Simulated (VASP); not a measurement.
# Si2C3: single point with PBE

Crystal: Si2C3.

```
CELL_PARAMETERS angstrom
2.67237 -3.52281 0.00000
2.67237 3.52281 0.00000
0.00000 0.00000 5.12848
ATOMIC_POSITIONS crystal
Si 0.51418 0.48582 0.16179
Si 0.48582 0.51418 0.66179
Si 0.16777 0.83223 0.35973
Si 0.83223 0.16777 0.85973
C 0.13156 0.39461 0.41205
C 0.86844 0.60539 0.91205
C 0.60539 0.86844 0.41205
C 0.39461 0.13156 0.91205
C 0.08547 0.91453 0.99698
C 0.91453 0.08547 0.49698
```

The cell was generated, and may not be a known phase.

```json
{
 "Program": "VASP 6.6.1",
 "Task": "single point",
 "Functional": "PBE",
 "Potentials or basis": "VASP PAW PBE potentials, release 64 (Si, C)",
 "Cutoff": "600 eV",
 "k mesh": "4 × 4 × 3",
 "Occupations": "gaussian, width 0.2 eV",
 "Spin": "no spin polarisation",
 "Dipole correction": "no",
 "Further INCAR settings": "ALGO = Normal; EDIFF = 1e-06; NBANDS = 31"
}
```

| Quantity | Value |
| --- | --- |
| Pressure | -0.6 GPa |
| Largest force | 0.073 eV/Å |
| Band gap on the k mesh | zero (bands 20 and 21 overlap by 2.43 eV) |

Forces in eV/Å, atoms in the order of the input:
```
Si   0.000  0.009  0.006
Si   0.000 -0.009  0.006
Si   0.000 -0.072  0.014
Si   0.000  0.072  0.014
C    0.047  0.034 -0.032
C   -0.047 -0.034 -0.032
C   -0.047  0.034 -0.032
C    0.047 -0.034 -0.032
C    0.000 -0.057  0.044
C    0.000  0.057  0.044
```

Stress tensor (GPa, compression positive):
```
-0.69  0.00  0.00
 0.00 -0.60  0.00
 0.00  0.00 -0.62
```

Levels at points of the mesh, in eV from the Fermi level:
```
           k point  band 16  band 17  band 18  band 19  band 20  band 21  band 22  band 23  band 24  band 25
(0.00, 0.00, 0.00)    -3.90    -3.74    -2.75    -2.34    -1.95    -1.85    -0.43     3.45     3.67     5.05
(0.50, 0.00, 0.00)    -3.60    -1.17    -1.17    -0.68     0.58     0.66     2.26     2.97     3.44     3.84
(0.50, 0.50, 0.00)    -2.48    -1.84    -0.77    -0.71     0.18     2.23     2.47     2.79     3.99     4.20
```

Run time: 42 s on 1 thread of Intel Xeon 8481C (shared host), peak memory 0.23 GiB.

Caveat: the k points lie up to 0.41 Å⁻¹ apart, too coarse for converged energies and pressures of a metal.
